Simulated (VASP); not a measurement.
Runs of VASP 6.6.1 on Si. The structure is that of space group I4/mmm (No. 139), or close to it. The cells are those of the table. 

```tsv
task	level	cell	cutoff (eV)	share of exact exchange	gap on the mesh (eV)	pressure (GPa)
single point	B3LYP	a = 2.653 Å, angles 104.3, 104.3, 120.3°, 1 atom	520	0.2	none	(a)
single point	PBEsol-based global hybrid with 25 % exact exchange	a = 2.653 Å, angles 104.3, 104.3, 120.3°, 1 atom	520	0.25	none	-0.5
single point	PBE0	a = 2.653 Å, angles 104.3, 104.3, 120.3°, 1 atom	520	0.25	none	0.7
single point	B3LYP	a = 2.755 Å, angles 103.3, 103.3, 122.6°, 1 atom	520	0.2	none	0.3
relaxation of cell and atoms	B3LYP	relaxed from a = 2.653 Å, angles 104.3, 104.3, 120.3°, 1 atom	600	0.2	none	0.0
```

Alike in all rows: potentials or basis VASP PAW PBE potentials, release 64 (Si); no spin polarisation; k mesh 7 × 7 × 7; smearing fermi-dirac 0.05 eV.

Question: Estimate the missing entries.

Answer: (a) 9.6.

Caveats: all runs use coarse meshes; the PAW data sets were made with another functional, which shifts forces and pressure a little.

A gap of «none» marks levels without a gap at the run's occupations.

Cost: 5 timed runs behind this took 3 to 12 min of wall time each (median 3.3 min), on one MPI rank of AMD EPYC 9R45 (Zen 5). For example: PBE0 single point, 3 min; B3LYP single point (2 runs), 3.3 to 3.4 min each; B3LYP cell relaxation, 12 min. The times give a sense of scale, and aren't a controlled comparison. The hosts were shared, so the times are rough.
